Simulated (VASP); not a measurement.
# Mn (P6/mmm) in VASP: notebook

Runs on Mn. Level: PBE. Tasks: single point.

All numbers are computed with VASP 6.6.1; they aren't measurements. Logs are shortened: lines on timing, memory, paths and dates and some standing lists are left out, and cuts for length are marked.

## Step 1: The cell of the first run

It takes space group P6/mmm (No. 191, hexagonal). Conventional cell: a = 3.906 Å, b = 3.906 Å, c = 2.450 Å, α = 90.00°, β = 90.00°, γ = 120.00°. Within 3.2 Å of Mn (site symmetry 6/mmm) lie 14 Mn at 2.45 to 2.57 Å. Mn (site symmetry -6m2) has 11 Mn at 2.26 to 2.57 Å within 3.0 Å.

## Step 2: Single point, PBE

INCAR reads:

```
SYSTEM = Mn
  PREC = Accurate
  ENCUT = 520
  EDIFF = 1E-7
  ISMEAR = -1
  SIGMA = 0.1
  LREAL = .False.
  LASPH = .True.
  NELM = 60
  ALGO = Normal
  ISIF = 2
  LWAVE = .False.
  LCHARG = .False.
  GGA = PE
  NBANDS = 26
```

KPOINTS reads:

```
Automatic mesh
0
Gamma
  9 9 13
  0 0 0
```

POSCAR reads:

```
Mn
1.0
    3.9061941644      0.0000000000      0.0000000000
   -1.9530970822      3.3828633785      0.0000000000
    0.0000000000      0.0000000000      2.4499825464
Mn
3
Direct
    0.0000000000      0.0000000000      0.0000000000
    0.3333333333      0.6666666667      0.5000000000
    0.6666666667      0.3333333333      0.5000000000
```

Potentials or basis: VASP PAW PBE potentials, release 64 (Mn_pv).

Run with:

```
$ cat potpaw_PBE.64/Mn_pv/POTCAR > POTCAR
$ mpirun -np 1 vasp_std > vasp.out
```

OUTCAR:

```text
SYSTEM = Mn
   PREC = Accurate
   ENCUT = 520
   EDIFF = 1E-7
   ISMEAR = -1
   LREAL = .False.
   LASPH = .True.
   NELM = 60
   ISIF = 2
   GGA = PE

 ion  position               nearest neighbor table
   1  0.000  0.000  0.000-   2 2.57   3 2.57   2 2.57   3 2.57   3 2.57   3 2.57   2 2.57   2 2.57
                             3 2.57   3 2.57   2 2.57   2 2.57
   2  0.333  0.667  0.500-   3 2.26   3 2.26   3 2.26   1 2.57   1 2.57   1 2.57   1 2.57   1 2.57
                             1 2.57
   3  0.667  0.333  0.500-   2 2.26   2 2.26   2 2.26   1 2.57   1 2.57   1 2.57   1 2.57   1 2.57
                             1 2.57

  LATTYP: Found a hexagonal cell.
 ALAT       =     3.9061941644
 C/A-ratio  =     0.6272044971

  Lattice vectors:

 A1 = (   3.9061941644,   0.0000000000,   0.0000000000)
 A2 = (  -1.9530970822,   3.3828633785,   0.0000000000)
 A3 = (   0.0000000000,   0.0000000000,   2.4499825464)

Analysis of symmetry for initial positions (statically):
=====================================================================
 Subroutine PRICEL returns:
 Original cell was already a primitive cell.

 Routine SETGRP: Setting up the symmetry group for a
 hexagonal supercell.

 Subroutine GETGRP returns: Found 24 space group operations
 (whereof 24 operations were pure point group operations)
 out of a pool of 24 trial point group operations.

The static configuration has the point symmetry D_6h.

Analysis of symmetry for dynamics (positions and initial velocities):
=====================================================================
 Subroutine PRICEL returns:
 Original cell was already a primitive cell.

 Routine SETGRP: Setting up the symmetry group for a
 hexagonal supercell.

 Subroutine GETGRP returns: Found 24 space group operations
 (whereof 24 operations were pure point group operations)
 out of a pool of 24 trial point group operations.

The dynamic configuration has the point symmetry D_6h.

 Subroutine INISYM returns: Found 24 space group operations
 (whereof 24 operations are pure point group operations),
 and found     1 'primitive' translations

----------------------------------------------------------------------------------------

                                     Primitive cell

  volume of cell :      32.3744

  direct lattice vectors                    reciprocal lattice vectors
     3.906194164  0.000000000  0.000000000     0.256003659  0.147803782  0.000000000
    -1.953097082  3.382863379  0.000000000     0.000000000  0.295607563  0.000000000
     0.000000000  0.000000000  2.449982546     0.000000000  0.000000000  0.408166173

  length of vectors
     3.906194164  3.906194164  2.449982546     0.295607563  0.295607563  0.408166173

  position of ions in fractional coordinates (direct lattice)
     0.000000000  0.000000000  0.000000000
     0.333333333  0.666666667  0.500000000
     0.666666667  0.333333333  0.500000000

  ion indices of the primitive-cell ions
   primitive index   ion index
                 1           1
                 2           2
                 3           3

----------------------------------------------------------------------------------------

 KPOINTS: Automatic mesh

Automatic generation of k-mesh.
 Grid dimensions read from file:
 generate k-points for:    9    9   13

 Generating k-lattice:

  Cartesian coordinates                     Fractional coordinates (reciprocal lattice)
     0.028444851  0.016422642  0.000000000     0.111111111 -0.000000000  0.000000000
     0.000000000  0.032845285  0.000000000     0.000000000  0.111111111  0.000000000
     0.000000000  0.000000000  0.031397398     0.000000000  0.000000000  0.076923077

  Length of vectors
     0.032845285  0.032845285  0.031397398

  Shift w.r.t. Gamma in fractional coordinates (k-lattice)
     0.000000000  0.000000000  0.000000000

 Subroutine IBZKPT returns following result:
 ===========================================

 Found     84 irreducible k-points:

 Following reciprocal coordinates:
            Coordinates               Weight
  0.000000  0.000000  0.000000      1.000000
  0.111111  0.000000  0.000000      6.000000
  0.222222  0.000000  0.000000      6.000000
  0.333333  0.000000  0.000000      6.000000
  0.444444  0.000000  0.000000      6.000000
  0.111111  0.111111  0.000000      6.000000
[... 16 lines left out ...]
  0.333333  0.222222  0.076923     24.000000
  0.333333  0.333333  0.076923      4.000000
 [... further k-points ...]
   k-points           NKPTS =     84   k-points in BZ     NKDIM =     84   number of bands    NBANDS=     26
   number of dos      NEDOS =    301   number of ions     NIONS =      3
   total plane-waves  NPLWV =  16200
   dimension x,y,z NGX =    30 NGY =   30 NGZ =   18
   dimension x,y,z NGXF=    60 NGYF=   60 NGZF=   36
   ions per type =               3
   NGX,Y,Z   is equivalent  to a cutoff of  12.77, 12.77, 12.21 a.u.
   NGXF,Y,Z  is equivalent  to a cutoff of  25.54, 25.54, 24.43 a.u.
 SYSTEM =  Mn
   PREC   = accura    normal or accurate (medium, high low for compatibility)
   ISTART =      0    job   : 0-new  1-cont  2-samecut
   ICHARG =      2    charge: 1-file 2-atom 10-const
   ISPIN  =      1    spin polarized calculation?
   LNONCOLLINEAR =      F non collinear calculations
   LSORBIT =      F    spin-orbit coupling
   LASPH  =      T    aspherical Exc in radial PAW
   ENCUT  =  520.0 eV  38.22 Ry    6.18 a.u.   7.26  7.26  4.56*2*pi/ulx,y,z
   NELM   =     60;   NELMIN=  2; NELMDL= -5     # of ELM steps
   EDIFF  = 0.1E-06   stopping-criterion for ELM
   LREAL  =      F    real-space projection
   EDIFFG = 0.1E-05   stopping-criterion for IOM
   NSW    =      0    number of steps for IOM
   IBRION =     -1    ionic relax: 0-MD 1-quasi-New 2-CG
   NFREE  =      0    steps in history (QN), initial steepest desc. (CG)
   ISIF   =      2    stress and relaxation
   ISYM   =      2    0-nonsym 1-usesym 2-fastsym
   POTIM  = 0.5000    time-step for ionic-motion
   TEBEG  =    0.0;   TEEND  =   0.0 temperature during run
   PSTRESS=    0.0 pullay stress
   NELECT =      39.0000    total number of electrons
   NUPDOWN=      -1.0000    fix difference up-down
   EMIN   =  10.00;   EMAX   =-10.00  energy-range for DOS
   EFERMI =   0.00;   METHOD = LEGACY
   ISMEAR =    -1;   SIGMA  =   0.10  broadening in eV -4-tet -1-fermi 0-gaus
   EFERMI_NEDOS =   21; number of points for ismear=-14 and -15
   IALGO  =     38    algorithm
   IMIX   =      4    mixing-type and parameters
     AMIX     =   0.40;   BMIX     =  1.00
     AMIX_MAG =   1.60;   BMIX_MAG =  1.00
  volume/ion in A,a.u.               =      10.79        72.82
  Fermi-wavevector in a.u.,A,eV,Ry     =   1.741924  3.291760 41.284161  3.034300
  Thomas-Fermi vector in A             =   2.814288
   LORBIT       =      0    0 simple, 1 ext, 2 COOP (PROOUT), +10 PAW based schemes
   GGA     = PE    functional components
   LHFCALC =     F    Hartree Fock is set to
   AEXX    =    0.0000 exact exchange contribution
   IVDW    =     0    specifies the selected vdW correction
   LEPSILON=     F    determine dielectric tensor
   LRPA    =     F    only Hartree local field effects (RPA)
 non-spin polarized calculation
  energy-cutoff  :      520.00
  volume of cell :       32.37
 maximum number of plane-waves:       915
 NGX is ok and might be reduce to    30
   NGX = 15   NGY = 15   NGZ =  9

 number of electron      39.0000017 magnetization

 Free energy of the ion-electron system (eV)
  ---------------------------------------------------
  ext. energy  EPLUGINS =         0.00000000
  ---------------------------------------------------
  free energy    TOTEN  =       -26.75651851 eV

  energy without entropy =      -26.63765671  energy(sigma->0) =      -26.69708761

 E-fermi :  10.3840     XC(G=0): -13.9799

 val. band max:       10.3822015972   @ k =   0.1111   0.0000   0.2308
 cond. band min:      10.3857546328   @ k =   0.2222   0.1111   0.2308
 fundamental gap:      0.0035530356
 Fermi energy:        10.3840143969

 k-point     1 :       0.0000    0.0000    0.0000
  band No.  band energies     occupation
      1     -37.8626      2.00000
      2     -37.8626      2.00000
      3     -37.5356      2.00000
      4     -37.5356      2.00000
      5     -37.4196      2.00000
      6     -37.2380      2.00000
[... 18 lines left out ...]
     25      12.3106      0.00000
     26      19.0959      0.00000

 k-point     2 :       0.1111    0.0000    0.0000
  band No.  band energies     occupation
      1     -37.8861      2.00000
      2     -37.8656      2.00000
      3     -37.5063      2.00000
      4     -37.5004      2.00000
      5     -37.4129      2.00000
      6     -37.2417      2.00000
[... 18 lines left out ...]
     25      12.2877      0.00000
     26      17.0452      0.00000

 k-point     3 :       0.2222    0.0000    0.0000
  band No.  band energies     occupation
      1     -37.9344      2.00000
      2     -37.8547      2.00000
      3     -37.4412      2.00000
      4     -37.4226      2.00000
      5     -37.3941      2.00000
      6     -37.2524      2.00000
[... 18 lines left out ...]
     25      12.2175      0.00000
     26      15.0846      0.00000

 k-point     4 :       0.3333    0.0000    0.0000
  band No.  band energies     occupation
      1     -37.9784      2.00000
      2     -37.8071      2.00000
      3     -37.3708      2.00000
      4     -37.3671      2.00000
      5     -37.3665      2.00000
      6     -37.3434      2.00000
[... 18 lines left out ...]
     25      12.0956      0.00000
     26      13.5030      0.00000
[... 496 lines left out ...]
      1     -37.9535      2.00000
      2     -37.8065      2.00000
      3     -37.4516      2.00000
      4     -37.3870      2.00000
      5     -37.3313      2.00000
      6     -37.3136      2.00000
[... 18 lines left out ...]
     25      12.0941      0.00000
     26      13.1634      0.00000

 k-point    23 :       0.3333    0.2222    0.0769
  band No.  band energies     occupation
      1     -37.9575      2.00000
      2     -37.7417      2.00000
      3     -37.5692      2.00000
      4     -37.3611      2.00000
      5     -37.3284      2.00000
      6     -37.2843      2.00000
[... 18 lines left out ...]
     25      12.1100      0.00000
     26      12.2758      0.00000

 k-point    24 :       0.3333    0.3333    0.0769
  band No.  band energies     occupation
      1     -37.9458      2.00000
      2     -37.6730      2.00000
      3     -37.6730      2.00000
      4     -37.3424      2.00000
      5     -37.3424      2.00000
      6     -37.2711      2.00000
[... 18 lines left out ...]
     25      12.1457      0.00000
     26      12.1457      0.00000

 [... further k-points ...]
[... 5 lines left out ...]
  --------------------------------------------------------------------------------------
  -------------------------------------------------------------------------------------
  Total        0.0146232      0.0146232     -0.0190102      0.0000000      0.0000000     -0.0000000
  in kB        0.7236886      0.7236886     -0.9407967      0.0000000      0.0000000     -0.0000000
  external PRESSURE =       0.1688602 kB  Pullay stress =       0.0000000 kB

 VOLUME and BASIS-vectors are now :
 -----------------------------------------------------------------------------
  energy-cutoff  :      520.00
  volume of cell :       32.37
      direct lattice vectors                 reciprocal lattice vectors
     3.906194164  0.000000000  0.000000000     0.256003659  0.147803782  0.000000000
    -1.953097082  3.382863379  0.000000000     0.000000000  0.295607563  0.000000000
     0.000000000  0.000000000  2.449982546     0.000000000  0.000000000  0.408166173

 POSITION                                       TOTAL-FORCE (eV/Angst)
 -----------------------------------------------------------------------------------
      0.00000      0.00000      0.00000        -0.000000     -0.000000      0.000000
     -0.00000      2.25524      1.22499        -0.000000      0.000000     -0.000000
      1.95310      1.12762      1.22499         0.000000     -0.000000      0.000000
 -----------------------------------------------------------------------------------
    total drift:                               -0.000000      0.000000      0.000000

  FREE ENERGIE OF THE ION-ELECTRON SYSTEM (eV)
  ---------------------------------------------------
  free  energy   TOTEN  =       -26.7565185062 eV

  energy  without entropy=      -26.6376567132  energy(sigma->0) =      -26.69708761
```

It took 52 s on 1 thread of Intel Xeon 6975P-C (Granite Rapids), shared host; peak memory 0.18 GiB.

Results:

| Item | Value |
| --- | --- |
| Free energy | -26.7565 eV |
| Pressure | 0.0 GPa |

Stress tensor (GPa, compression positive):
```
 0.07  0.00  0.00
 0.00  0.07  0.00
 0.00  0.00 -0.09
```

Caveat: the run has no spin polarisation. Spin polarisation is off, so any magnetic state and its effect on volume and gap are missing.

## Step 3: Single point, PBE (volume scaled by 0.88)

INCAR reads:

```
ALGO = Normal
EDIFF = 1E-6
ENCUT = 520
GGA = PE
ISIF = 2
ISMEAR = -1
LASPH = True
LCHARG = False
LREAL = False
LWAVE = False
NBANDS = 26
NELM = 60
PREC = Accurate
SIGMA = 0.1
```

KPOINTS reads:

```
k-points
0
Gamma
  12 12 17
```

POSCAR reads:

```
Mn
1.0
    3.7432432570      0.0000000000      0.0000000000
   -1.8716216285      3.2417437531      0.0000000000
    0.0000000000      0.0000000000      2.3477790045
Mn
3
Direct
    0.0000000000      0.0000000000      0.0000000000
    0.3333333333      0.6666666667      0.5000000000
    0.6666666667      0.3333333333      0.5000000000
```

Potentials or basis: VASP PAW PBE potentials, release 64 (Mn_pv).

Run with:

```
$ cat potpaw_PBE.64/Mn_pv/POTCAR > POTCAR
$ mpirun -np 1 vasp_std > vasp.out
```

It took 62 s on 1 thread of Intel Xeon 6975P-C (Granite Rapids), shared host; peak memory 0.2 GiB.

Results (log left out):

* Free energy: -26.2551 eV
* Pressure: 46.5 GPa

Stress tensor (GPa, compression positive):
```
47.50  0.00  0.00
 0.00 47.50  0.00
 0.00  0.00 44.45
```

Levels at points of the mesh, in eV from the Fermi level:
```tsv
k point	band 16	band 17	band 18	band 19	band 20	band 21	band 22	band 23	band 24	band 25
(0.00, 0.00, 0.00)	-1.99	-1.34	-0.68	-0.68	-0.14	-0.14	-0.02	-0.02	2.32	2.32
(0.50, 0.00, 0.00)	-1.85	-1.33	-1.16	0.05	0.15	1.43	1.54	1.66	1.69	1.71
```

Caveat: the run has no spin polarisation. Spin polarisation is off, so any magnetic state and its effect on volume and gap are missing.

## Step 4: Single point, PBE (volume scaled by 0.92)

INCAR reads:

```
SYSTEM = Mn
PREC = Accurate
ENCUT = 520
EDIFF = 1E-7
ISMEAR = -1
SIGMA = 0.1
LREAL = .FALSE.
LASPH = .TRUE.
NELM = 60
ALGO = Normal
ISIF = 2
LWAVE = .FALSE.
LCHARG = .TRUE.
GGA = PE
LELF = .TRUE.
LVHAR = .TRUE.
NBANDS = 26
```

KPOINTS reads:

```
regular mesh
0
G
  12 12 17
  0 0 0
```

POSCAR reads:

```
Mn
1.0
    3.7991207974      0.0000000000      0.0000000000
   -1.8995603987      3.2901351226      0.0000000000
    0.0000000000      0.0000000000      2.3828256491
Mn
3
Direct
    0.0000000000      0.0000000000      0.0000000000
    0.3333333333      0.6666666667      0.5000000000
    0.6666666667      0.3333333333      0.5000000000
```

Potentials or basis: VASP PAW PBE potentials, release 64 (Mn_pv).

Run with:

```
$ cat potpaw_PBE.64/Mn_pv/POTCAR > POTCAR
$ mpirun -np 1 vasp_std > vasp.out
```

OUTCAR:

```text
SYSTEM = Mn
   PREC = Accurate
   ENCUT = 520
   EDIFF = 1E-7
   ISMEAR = -1
   LREAL = .FALSE.
   LASPH = .TRUE.
   NELM = 60
   ISIF = 2
   GGA = PE

 ion  position               nearest neighbor table
   1  0.000  0.000  0.000-   2 2.50   3 2.50   2 2.50   3 2.50   3 2.50   3 2.50   2 2.50   2 2.50
                             3 2.50   3 2.50   2 2.50   2 2.50
   2  0.333  0.667  0.500-   3 2.19   3 2.19   3 2.19   1 2.50   1 2.50   1 2.50   1 2.50   1 2.50
                             1 2.50
   3  0.667  0.333  0.500-   2 2.19   2 2.19   2 2.19   1 2.50   1 2.50   1 2.50   1 2.50   1 2.50
                             1 2.50

  LATTYP: Found a hexagonal cell.
 ALAT       =     3.7991207974
 C/A-ratio  =     0.6272044971

  Lattice vectors:

 A1 = (   3.7991207974,   0.0000000000,   0.0000000000)
 A2 = (  -1.8995603987,   3.2901351226,   0.0000000000)
 A3 = (   0.0000000000,   0.0000000000,   2.3828256491)

Analysis of symmetry for initial positions (statically):
=====================================================================
 Subroutine PRICEL returns:
 Original cell was already a primitive cell.

 Routine SETGRP: Setting up the symmetry group for a
 hexagonal supercell.

[... 162 lines left out ...]
  ---------------------------------------------------
  free energy    TOTEN  =       -26.55167136 eV

  energy without entropy =      -26.45058678  energy(sigma->0) =      -26.50112907

 E-fermi :  11.6107     XC(G=0): -14.4899

 val. band max:       11.6065760112   @ k =   0.2500   0.0833   0.2353
 cond. band min:      11.6110207655   @ k =   0.2500   0.0000   0.1176
 fundamental gap:      0.0044447543
 Fermi energy:        11.6107061057

 k-point     1 :       0.0000    0.0000    0.0000
  band No.  band energies     occupation
      1     -36.7693      2.00000
      2     -36.7693      2.00000
      3     -36.3641      2.00000
      4     -36.3641      2.00000
      5     -36.1858      2.00000
      6     -35.9473      2.00000
[... 685 lines left out ...]
     25      13.5278      0.00000
     26      15.1915      0.00000

 [... further k-points ...]
[... 5 lines left out ...]
  --------------------------------------------------------------------------------------
  -------------------------------------------------------------------------------------
  Total        5.2182707      5.2182707      4.8768672      0.0000000     -0.0000000      0.0000000
  in kB      280.7036637    280.7036637    262.3387268      0.0000000     -0.0000000      0.0000000
  external PRESSURE =     274.5820181 kB  Pullay stress =       0.0000000 kB

 VOLUME and BASIS-vectors are now :
 -----------------------------------------------------------------------------
  energy-cutoff  :      520.00
  volume of cell :       29.78
      direct lattice vectors                 reciprocal lattice vectors
     3.799120797  0.000000000  0.000000000     0.263218795  0.151969442  0.000000000
    -1.899560399  3.290135123  0.000000000     0.000000000  0.303938885  0.000000000
     0.000000000  0.000000000  2.382825649     0.000000000  0.000000000  0.419669815

 POSITION                                       TOTAL-FORCE (eV/Angst)
 -----------------------------------------------------------------------------------
      0.00000      0.00000      0.00000         0.000000      0.000000      0.000000
     -0.00000      2.19342      1.19141        -0.000000      0.000000      0.000000
      1.89956      1.09671      1.19141         0.000000     -0.000000     -0.000000
 -----------------------------------------------------------------------------------
    total drift:                               -0.000000      0.000000     -0.000000

  FREE ENERGIE OF THE ION-ELECTRON SYSTEM (eV)
  ---------------------------------------------------
  free  energy   TOTEN  =       -26.5516713631 eV

  energy  without entropy=      -26.4505867773  energy(sigma->0) =      -26.50112907
```

stdout:

```text
POSCAR found type information on POSCAR Mn
 POSCAR found :  1 types and       3 ions
 scaLAPACK will be used
 LDA part: xc-table for (Slater+PW92), standard interpolation
 POSCAR, INCAR and KPOINTS ok, starting setup
 FFT: planning ... GRIDC
 FFT: planning ... GRID_SOFT
 FFT: planning ... GRID
 WAVECAR not read
 entering main loop
```

It took 63 s on 1 thread of Intel Xeon 6975P-C (Granite Rapids), shared host; peak memory 0.21 GiB.

Results:

```
Free energy : -26.5517 eV
Pressure    : 27.5 GPa
```

Stress tensor (GPa, compression positive):
```
28.07  0.00  0.00
 0.00 28.07  0.00
 0.00  0.00 26.23
```

Caveat: the run has no spin polarisation.

## Step 5: The runs side by side

| cell | k mesh | gap on the mesh (eV) | pressure (GPa) |
| --- | --- | --- | --- |
| a = 3.906, b = 3.906, c = 2.450 Å, angles 90.0, 90.0, 120.0°, 3 atoms | 9 × 9 × 13 | none | 0.0 |
| a = 3.743, b = 3.743, c = 2.348 Å, angles 90.0, 90.0, 120.0°, 3 atoms | 12 × 12 × 17 | none | 46.5 |
| a = 3.799, b = 3.799, c = 2.383 Å, angles 90.0, 90.0, 120.0°, 3 atoms | 12 × 12 × 17 | none | 27.5 |

Alike in all rows: task single point; level PBE; potentials or basis VASP PAW PBE potentials, release 64 (Mn_pv); no spin polarisation; cutoff (eV) 520; smearing fermi-dirac 0.1 eV.

Caveats: the run has no spin polarisation.

Absolute energies hang on the potentials; compare differences alone.
